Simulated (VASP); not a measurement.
# SnO (P4/nmm) in VASP: notebook, part 2 of 2

VASP 6.6.1. The steps go on from the part before.

### 3 Single point, r2SCAN

This run uses another cell than the first one, of 16.70 Å³/atom.

POSCAR

```
SnO
1.0
    3.7358428604      0.0000000000      0.0000000000
    0.0000000000      3.7358428604      0.0000000000
    0.0000000000      0.0000000000      4.7871523832
Sn O
2 2
Direct
    0.5000000000      0.0000000000      0.7646261400
    0.0000000000      0.5000000000      0.2353738600
    0.0000000000      0.0000000000      0.0000000000
    0.5000000000      0.5000000000      0.0000000000
```

INCAR.step1

```
SYSTEM = SnO
  ALGO = Normal
  EDIFF = 1E-4
  ENCUT = 520
  GGA = PE
  ISMEAR = -1
  LASPH = .TRUE.
  LCHARG = .FALSE.
  LREAL = .FALSE.
  LWAVE = .TRUE.
  NBANDS = 28
  NELM = 80
  PREC = Accurate
  SIGMA = 0.05
```

INCAR.step2

```
SYSTEM = SnO
  ALGO = Normal
  EDIFF = 1E-7
  ENCUT = 520
  ISIF = 2
  ISMEAR = -1
  ISTART = 1
  LASPH = .TRUE.
  LCHARG = .FALSE.
  LMIXTAU = .TRUE.
  LREAL = .FALSE.
  LWAVE = .FALSE.
  METAGGA = R2SCAN
  NBANDS = 28
  NELM = 80
  PREC = Accurate
  SIGMA = 0.05
```

KPOINTS

```
k-points
0
G
  7 7 6
  0 0 0
```

Potentials or basis: VASP PAW PBE potentials, release 64 (Sn_d, O).

Launch:

```sh
cat potpaw_PBE.64/Sn_d/POTCAR potpaw_PBE.64/O/POTCAR > POTCAR
cp INCAR.step1 INCAR
mpirun -np 1 vasp_std > vasp.out
cp INCAR.step2 INCAR
mpirun -np 1 vasp_std > vasp.out
```

OUTCAR:

```text
SYSTEM = SnO
   EDIFF = 1E-7
   ENCUT = 520
   ISIF = 2
   ISMEAR = -1
   ISTART = 1
   LASPH = .TRUE.
   LREAL = .FALSE.
   METAGGA = R2SCAN
   NELM = 80
   PREC = Accurate

 ion  position               nearest neighbor table
   1  0.500  0.000  0.765-   3 2.18   4 2.18   4 2.18   3 2.18   2 3.47   2 3.47   2 3.47   2 3.47
                             2 3.66   2 3.66   2 3.66   2 3.66
   2  0.000  0.500  0.235-   3 2.18   4 2.18   3 2.18   4 2.18   1 3.47   1 3.47   1 3.47   1 3.47
                             1 3.66   1 3.66   1 3.66   1 3.66
   3  0.000  0.000  0.000-   1 2.18   2 2.18   2 2.18   1 2.18
   4  0.500  0.500  0.000-   1 2.18   2 2.18   1 2.18   2 2.18

[... 948 lines left out ...]
  -------------------------------------------------------------------------------------
  Total        3.1974989      3.1974989      2.4598899      0.0000000      0.0000000      0.0000000
  in kB       76.6772501     76.6772501     58.9891048      0.0000000      0.0000000      0.0000000
  external PRESSURE =      70.7812017 kB  Pullay stress =       0.0000000 kB

 VOLUME and BASIS-vectors are now :
 -----------------------------------------------------------------------------
  energy-cutoff  :      520.00
  volume of cell :       66.81
      direct lattice vectors                 reciprocal lattice vectors
     3.735842860  0.000000000  0.000000000     0.267677212  0.000000000  0.000000000
     0.000000000  3.735842860  0.000000000     0.000000000  0.267677212  0.000000000
     0.000000000  0.000000000  4.787152383     0.000000000  0.000000000  0.208892452

 POSITION                                       TOTAL-FORCE (eV/Angst)
 -----------------------------------------------------------------------------------
      1.86792      0.00000      3.66038         0.000000     -0.000000     -0.977799
      0.00000      1.86792      1.12677        -0.000000     -0.000000      0.977799
      0.00000      0.00000      0.00000         0.000000     -0.000000      0.000000
      1.86792      1.86792      0.00000        -0.000000      0.000000      0.000000
 -----------------------------------------------------------------------------------
    total drift:                                0.000000      0.000000      0.000000

  FREE ENERGIE OF THE ION-ELECTRON SYSTEM (eV)
  ---------------------------------------------------
  free  energy   TOTEN  =       -66.8089291311 eV

  energy  without entropy=      -66.8083153260  energy(sigma->0) =      -66.80862223
```

OUTCAR.step1:

```text
SYSTEM = SnO
   EDIFF = 1E-4
   ENCUT = 520
   GGA = PE
   ISMEAR = -1
   LASPH = .TRUE.
   LREAL = .FALSE.
   NELM = 80
[... 975 lines left out ...]
      0.00000      1.86792      1.12677        -0.000000      0.000000      1.425519
      0.00000      0.00000      0.00000        -0.000000     -0.000000      0.000000
      1.86792      1.86792      0.00000        -0.000000      0.000000      0.000000
 -----------------------------------------------------------------------------------
    total drift:                                0.000000      0.000000      0.000000

  FREE ENERGIE OF THE ION-ELECTRON SYSTEM (eV)
  ---------------------------------------------------
  free  energy   TOTEN  =       -22.4895706029 eV

  energy  without entropy=      -22.4881282015  energy(sigma->0) =      -22.48884940
```

OSZICAR.step1:

```text
N       E                     dE             d eps       ncg     rms          rms(c)
DAV:   1     0.426617219677E+03    0.42662E+03   -0.19869E+04  2300   0.221E+03
DAV:   2     0.372617525369E+02   -0.38936E+03   -0.37438E+03  2340   0.548E+02
DAV:   3    -0.232447172618E+02   -0.60506E+02   -0.59261E+02  2544   0.182E+02
DAV:   4    -0.260444344888E+02   -0.27997E+01   -0.27884E+01  2580   0.419E+01
DAV:   5    -0.261075941084E+02   -0.63160E-01   -0.63152E-01  2448   0.680E+00    0.118E+01
DAV:   6    -0.224745265710E+02    0.36331E+01   -0.15422E+01  3604   0.435E+01    0.478E+00
DAV:   7    -0.225066379694E+02   -0.32111E-01   -0.18237E+00  2668   0.834E+00    0.249E+00
DAV:   8    -0.224964462019E+02    0.10192E-01   -0.25680E-01  3164   0.386E+00    0.814E-01
DAV:   9    -0.224886222503E+02    0.78240E-02   -0.48414E-02  3400   0.254E+00    0.223E-01
DAV:  10    -0.224896737903E+02   -0.10515E-02   -0.61439E-03  2948   0.709E-01    0.107E-01
DAV:  11    -0.224895364413E+02    0.13735E-03   -0.11957E-03  3384   0.367E-01    0.238E-02
DAV:  12    -0.224895706029E+02   -0.34162E-04   -0.23020E-04  2040   0.867E-02
   1 F= -.22489571E+02 E0= -.22488849E+02  d E =-.144240E-02
```

Run time: 5.9 min. Hardware: 1 thread of Intel Xeon 8259CL, shared host; peak memory 0.21 GiB.

What came out:

```yaml
Free_energy: -66.8089 eV
Pressure: 7.1 GPa
Largest_force: 0.978 eV/Å
Band_gap_on_the_k_mesh: 0.24 eV (least direct gap 2.33 eV)
```

Forces on the atoms (eV/Å):
```
Sn   0.000  0.000 -0.978
Sn   0.000  0.000  0.978
O    0.000  0.000  0.000
O    0.000  0.000  0.000
```

Levels at points of the mesh, in eV from the valence-band top:
| k point | band 18 | band 19 | band 20 | band 21 | band 22 | band 23 |
| --- | --- | --- | --- | --- | --- | --- |
| (0.00, 0.00, 0.00) | -4.07 | -4.07 | 0.00 | 2.45 | 4.41 | 4.89 |
| (0.00, 0.00, 0.50) | -4.08 | -3.03 | -2.92 | 1.85 | 3.03 | 3.03 |

Caveat: the cell stands under pressure; semilocal functionals underestimate gaps, and a narrow one can read as zero; the PAW data sets were made with another functional, which shifts forces and pressure a little; spin-orbit coupling is left out, which moves the levels of the heavy elements. A k mesh can miss the band edges.

### 4 Single point, r2SCAN

This run uses another cell than the first one, of 17.06 Å³/atom.

POSCAR

```
SnO
1.0
    3.7621524798      0.0000000000      0.0000000000
    0.0000000000      3.7621524798      0.0000000000
    0.0000000000      0.0000000000      4.8208658347
Sn O
2 2
Direct
    0.5000000000      0.0000000000      0.7646261400
    0.0000000000      0.5000000000      0.2353738600
    0.0000000000      0.0000000000      0.0000000000
    0.5000000000      0.5000000000      0.0000000000
```

INCAR.step1

```
  PREC = Accurate
  ENCUT = 520
  ISMEAR = -1
  SIGMA = 0.05
  LREAL = F
  LASPH = T
  NELM = 80
  NBANDS = 28
  GGA = PE
  ALGO = Normal
  EDIFF = 1E-4
  LWAVE = T
  LCHARG = F
```

INCAR.step2

```
  PREC = Accurate
  ENCUT = 520
  EDIFF = 1E-6
  ISMEAR = -1
  SIGMA = 0.05
  LREAL = F
  LASPH = T
  NELM = 80
  ALGO = Normal
  ISIF = 2
  LWAVE = F
  LCHARG = T
  METAGGA = R2SCAN
  LMIXTAU = T
  LELF = T
  LVHAR = T
  NBANDS = 28
  ISTART = 1
```

KPOINTS

```
Automatic mesh
0
Gamma
  7 7 6
```

Launch:

```sh
cat potpaw_PBE.64/Sn_d/POTCAR potpaw_PBE.64/O/POTCAR > POTCAR
cp INCAR.step1 INCAR
mpirun -np 1 vasp_std > vasp.out
cp INCAR.step2 INCAR
mpirun -np 1 vasp_std > vasp.out
```

Wall time 5.5 min (1 thread of Intel Xeon 8259CL, shared host); peak memory 0.21 GiB.

It converged, with:

```yaml
Free_energy: -66.8617 eV
Pressure: 4.5 GPa
Largest_force: 0.632 eV/Å
Band_gap_on_the_k_mesh: 0.33 eV (least direct gap 2.34 eV)
```

Forces on the atoms (eV/Å):
```
Sn   0.000  0.000 -0.632
Sn   0.000  0.000  0.632
O    0.000  0.000  0.000
O    0.000  0.000  0.000
```

Stress tensor (GPa, compression positive):
```
4.86 0.00 0.00
0.00 4.86 0.00
0.00 0.00 3.80
```

Levels at points of the mesh, in eV from the valence-band top:
```
           k point  band 16  band 17  band 18  band 19  band 20  band 21  band 22  band 23  band 24  band 25
(0.00, 0.00, 0.00)    -7.13    -4.19    -3.88    -3.88     0.00     2.42     4.45     4.91     4.91     6.06
(0.00, 0.00, 0.50)    -4.25    -3.90    -3.90    -3.08    -2.77     1.90     3.09     3.09     3.83     8.27
```

Caveat: the cell stands under pressure; semilocal functionals underestimate gaps, and a narrow one can read as zero; the PAW data sets were made with another functional, which shifts forces and pressure a little; spin-orbit coupling is left out, which moves the levels of the heavy elements.

### 5 Overview

```csv
level,cell,gap on the mesh (eV),pressure (GPa),largest force (eV/Å)
PBE,"a = 3.888, b = 3.888, c = 4.983 Å, 4 atoms",0.58,-1.4,0.31
r2SCAN,"a = 3.736, b = 3.736, c = 4.787 Å, 4 atoms",0.24,7.1,0.98
r2SCAN,"a = 3.762, b = 3.762, c = 4.821 Å, 4 atoms",0.33,4.5,0.63
```

Alike in all rows: task single point; potentials or basis VASP PAW PBE potentials, release 64 (Sn_d, O); no spin polarisation; k mesh 7 × 7 × 6; cutoff (eV) 520; smearing fermi-dirac 0.05 eV.

Caveats: semilocal functionals underestimate gaps, and a narrow one can read as zero; spin-orbit coupling is left out, which moves the levels of the heavy elements; the cell stands under pressure (at least some runs); the PAW data sets were made with another functional, which shifts forces and pressure a little (at least some runs).

Total energies depend on the potentials used, so only differences within one code and one set of settings carry meaning.
